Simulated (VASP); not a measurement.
# Be3Cl in VASP: single point with PBE

Aim: the single point of Be3Cl with PBE.

Program: VASP 6.6.1. These are calculated values, not measurements. Logs are shortened: lines on timing, memory, paths and dates and some standing lists are left out, and cuts for length are marked.

## Step 1: The cell of the first run

The typed cell holds 4 atoms: a = 3.739 Å, b = 3.739 Å, c = 5.120 Å, α = 90.00°, β = 90.00°, γ = 120.00°.

The cell was generated, and may not be a known phase.

## Step 2: Single point, PBE

INCAR

```
SYSTEM = Be3Cl
PREC     = Accurate       ! precision mode
ENCUT    = 600            ! plane-wave cutoff, eV
EDIFF    = 1E-6           ! SCF threshold, eV
ISMEAR   = 0              ! smearing method
SIGMA    = 0.2            ! smearing width, eV
LREAL    = .False.        ! projectors in reciprocal space
LASPH    = .True.         ! aspherical terms in the spheres
NELM     = 120            ! most SCF steps
ALGO     = Normal         ! electronic algorithm
ISIF     = 2              ! what is computed and relaxed
LWAVE    = .False.        ! write WAVECAR
LCHARG   = .False.        ! write CHGCAR
GGA      = PE             ! functional
NBANDS   = 14             ! bands
GGA_COMPAT= .False.
```

KPOINTS

```
Automatic mesh
0
Gamma
  5 5 5
  0 0 0
```

POSCAR

```
Be3Cl
1.0
    3.7385414691      0.0000000000      0.0000000000
   -1.8692707346      3.2376718853      0.0000000000
    0.0000000000      0.0000000000      5.1198424188
Be Cl
3 1
Direct
    0.6666666667      0.3333333333      0.1035963134
    0.3333333333      0.6666666667      0.9996854666
    0.0000000000      0.0000000000      0.1035086829
    0.3333333333      0.6666666667      0.6134406971
```

Potentials or basis: VASP PAW PBE potentials, release 64 (Be, Cl).

Run with:

```bash
cat potpaw_PBE.64/Be/POTCAR potpaw_PBE.64/Cl/POTCAR > POTCAR
mpirun -np 1 vasp_std > vasp.out
```

OUTCAR:

```text
SYSTEM = Be3Cl
   PREC = Accurate
   ENCUT = 600
   EDIFF = 1E-6
   ISMEAR = 0
   LREAL = .False.
   LASPH = .True.
   NELM = 120
   ISIF = 2
   GGA = PE

 ion  position               nearest neighbor table
   1  0.667  0.333  0.104-   3 2.16   3 2.16   3 2.16   2 2.22   2 2.22   2 2.22
   2  0.333  0.667  1.000-   4 1.98   3 2.22   3 2.22   3 2.22   1 2.22   1 2.22   1 2.22
   3  0.000  0.000  0.104-   1 2.16   1 2.16   1 2.16   2 2.22   2 2.22   2 2.22
   4  0.333  0.667  0.613-   2 1.98

  LATTYP: Found a hexagonal cell.
 ALAT       =     3.7385414691
 C/A-ratio  =     1.3694758935

  Lattice vectors:

 A1 = (   3.7385414691,   0.0000000000,   0.0000000000)
 A2 = (  -1.8692707346,   3.2376718853,   0.0000000000)
 A3 = (   0.0000000000,   0.0000000000,   5.1198424188)

Analysis of symmetry for initial positions (statically):
=====================================================================
 Subroutine PRICEL returns:
 Original cell was already a primitive cell.

 Routine SETGRP: Setting up the symmetry group for a
 hexagonal supercell.

 Subroutine GETGRP returns: Found  6 space group operations
 (whereof  6 operations were pure point group operations)
 out of a pool of 24 trial point group operations.

The static configuration has the point symmetry C_3v.

Analysis of symmetry for dynamics (positions and initial velocities):
=====================================================================
 Subroutine PRICEL returns:
 Original cell was already a primitive cell.

 Routine SETGRP: Setting up the symmetry group for a
 hexagonal supercell.

 Subroutine GETGRP returns: Found  6 space group operations
 (whereof  6 operations were pure point group operations)
 out of a pool of 24 trial point group operations.

The dynamic configuration has the point symmetry C_3v.

 Subroutine INISYM returns: Found  6 space group operations
 (whereof  6 operations are pure point group operations),
 and found     1 'primitive' translations

----------------------------------------------------------------------------------------

                                     Primitive cell

  volume of cell :      61.9714

  direct lattice vectors                    reciprocal lattice vectors
     3.738541469  0.000000000  0.000000000     0.267483993  0.154431955  0.000000000
    -1.869270735  3.237671885  0.000000000     0.000000000  0.308863911  0.000000000
     0.000000000  0.000000000  5.119842419     0.000000000  0.000000000  0.195318511
[... 95 lines left out ...]
   EMIN   =  10.00;   EMAX   =-10.00  energy-range for DOS
   EFERMI =   0.00;   METHOD = LEGACY
   ISMEAR =     0;   SIGMA  =   0.20  broadening in eV -4-tet -1-fermi 0-gaus
   EFERMI_NEDOS =   21; number of points for ismear=-14 and -15
   IALGO  =     38    algorithm
   IMIX   =      4    mixing-type and parameters
     AMIX     =   0.40;   BMIX     =  1.00
     AMIX_MAG =   1.60;   BMIX_MAG =  1.00
  volume/ion in A,a.u.               =      15.49       104.55
  Fermi-wavevector in a.u.,A,eV,Ry     =   0.972729  1.838192 12.873868  0.946203
  Thomas-Fermi vector in A             =   2.103052
   LORBIT       =      0    0 simple, 1 ext, 2 COOP (PROOUT), +10 PAW based schemes
   GGA     = PE    functional components
   LHFCALC =     F    Hartree Fock is set to
   AEXX    =    0.0000 exact exchange contribution
   IVDW    =     0    specifies the selected vdW correction
   LEPSILON=     F    determine dielectric tensor
   LRPA    =     F    only Hartree local field effects (RPA)
 non-spin polarized calculation
 Gauss-broadening in eV      SIGMA  =   0.20
  energy-cutoff  :      600.00
  volume of cell :       61.97
 maximum number of plane-waves:      2091
 NGX is ok and might be reduce to    30

 number of electron      13.0000000 magnetization

 Free energy of the ion-electron system (eV)
  ---------------------------------------------------
  ext. energy  EPLUGINS =         0.00000000
  ---------------------------------------------------
  free energy    TOTEN  =       -12.46566030 eV

  energy without entropy =      -12.43500259  energy(sigma->0) =      -12.45033145

 E-fermi :   2.1445     XC(G=0):  -8.6727

 val. band max:        2.0272283019   @ k =   0.0000   0.4000   0.2000
 cond. band min:       2.1924154438   @ k =   0.2000   0.0000   0.2000
 fundamental gap:      0.1651871419
 Fermi energy:         2.1444825417

 k-point     1 :       0.0000    0.0000    0.0000
  band No.  band energies     occupation
      1     -12.9321      2.00000
      2      -3.8971      2.00000
      3      -2.8258      2.00000
      4       0.1346      2.00000
      5       0.1346      2.00000
      6       4.5601      0.00000
      7       4.5601      0.00000
      8       4.6740      0.00000
      9       5.4497      0.00000
     10       5.4497      0.00000
     11       8.0758      0.00000
     12      11.7055      0.00000
     13      12.3600      0.00000
     14      12.6434      0.00000
[... 292 lines left out ...]
      1     -12.5802      2.00000
      2      -3.0281      2.00000
      3      -2.1055      2.00000
      4      -0.9872      2.00000
      5      -0.8621      2.00000
      6       0.1062      2.00000
      7       0.9223      2.00000
      8       5.9275      0.00000
      9       6.3700      0.00000
     10       8.5937      0.00000
     11       9.6063      0.00000
     12      11.9028      0.00000
     13      12.0849      0.00000
     14      13.3383      0.00000

------------------------ aborting loop because EDIFF is reached ----------------------------------------

  FORCE on cell =-STRESS in cart. coord.  units (eV):
  Direction    XX          YY          ZZ          XY          YZ          ZX
  --------------------------------------------------------------------------------------
  -------------------------------------------------------------------------------------
  Total       -0.0165500     -0.0165500     -0.1190291      0.0000000     -0.0000000     -0.0000000
  in kB       -0.4278748     -0.4278748     -3.0773168      0.0000000     -0.0000000     -0.0000000
  external PRESSURE =      -1.3110221 kB  Pullay stress =       0.0000000 kB

 VOLUME and BASIS-vectors are now :
 -----------------------------------------------------------------------------
  energy-cutoff  :      600.00
  volume of cell :       61.97
      direct lattice vectors                 reciprocal lattice vectors
     3.738541469  0.000000000  0.000000000     0.267483993  0.154431955  0.000000000
    -1.869270735  3.237671885  0.000000000     0.000000000  0.308863911  0.000000000
     0.000000000  0.000000000  5.119842419     0.000000000  0.000000000  0.195318511

 POSITION                                       TOTAL-FORCE (eV/Angst)
 -----------------------------------------------------------------------------------
      1.86927      1.07922      0.53040         0.000000     -0.000000     -0.003581
     -0.00000      2.15845      5.11823         0.000000     -0.000000     -0.060025
      0.00000      0.00000      0.52995         0.000000     -0.000000     -0.003272
     -0.00000      2.15845      3.14072        -0.000000      0.000000      0.066879
 -----------------------------------------------------------------------------------
    total drift:                                0.000000     -0.000000     -0.000424

  FREE ENERGIE OF THE ION-ELECTRON SYSTEM (eV)
  ---------------------------------------------------
  free  energy   TOTEN  =       -12.4656602996 eV

  energy  without entropy=      -12.4350025941  energy(sigma->0) =      -12.45033145
```

OSZICAR:

```text
N       E                     dE             d eps       ncg     rms          rms(c)
DAV:   1     0.421819792409E+02    0.42182E+02   -0.52636E+03   532   0.813E+02
DAV:   2    -0.890670531776E+01   -0.51089E+02   -0.46556E+02   686   0.145E+02
DAV:   3    -0.130497611295E+02   -0.41431E+01   -0.40981E+01   754   0.428E+01
DAV:   4    -0.131042387865E+02   -0.54478E-01   -0.54454E-01   658   0.555E+00
DAV:   5    -0.131051100089E+02   -0.87122E-03   -0.87118E-03   754   0.758E-01    0.526E+00
DAV:   6    -0.125876094197E+02    0.51750E+00   -0.10395E+00   682   0.488E+00    0.264E+00
DAV:   7    -0.124711987622E+02    0.11641E+00   -0.24623E-01   730   0.264E+00    0.125E+00
DAV:   8    -0.124638376579E+02    0.73611E-02   -0.33189E-02   694   0.114E+00    0.462E-01
DAV:   9    -0.124654194937E+02   -0.15818E-02   -0.63720E-03   718   0.514E-01    0.132E-01
DAV:  10    -0.124655928881E+02   -0.17339E-03   -0.99295E-04   646   0.215E-01    0.423E-02
DAV:  11    -0.124656213005E+02   -0.28412E-04   -0.47833E-05   750   0.477E-02    0.206E-02
DAV:  12    -0.124656599375E+02   -0.38637E-04   -0.46793E-05   586   0.464E-02    0.328E-03
DAV:  13    -0.124656602996E+02   -0.36216E-06   -0.12136E-06   734   0.730E-03
   1 F= -.12465660E+02 E0= -.12450331E+02  d E =-.306577E-01
```

Wall time 25 s (1 thread of Intel Xeon 8481C, shared host); peak memory 0.19 GiB.

What came out:

| Property | Result |
| --- | --- |
| Free energy | -12.4657 eV |
| Pressure | -0.1 GPa |
| Largest force | 0.067 eV/Å |
| Band gap on the k mesh | zero (an odd number of electrons rules out a gap without spin polarisation) |

Forces in eV/Å, atoms in the order of the input:
```
Be   0.000  0.000 -0.004
Be   0.000  0.000 -0.060
Be   0.000  0.000 -0.003
Cl   0.000  0.000  0.067
```

Levels at points of the mesh, in eV from the Fermi level:
| k point | band 4 | band 5 | band 6 | band 7 | band 8 | band 9 | band 10 | band 11 |
| --- | --- | --- | --- | --- | --- | --- | --- | --- |
| (0.00, 0.00, 0.00) | -2.01 | -2.01 | 2.42 | 2.42 | 2.53 | 3.31 | 3.31 | 5.93 |

Caveat: the k points lie up to 0.39 Å⁻¹ apart, too coarse for converged energies and pressures of a metal.

The gap in the log of VASP goes by the Fermi energy; the results here count the filled bands.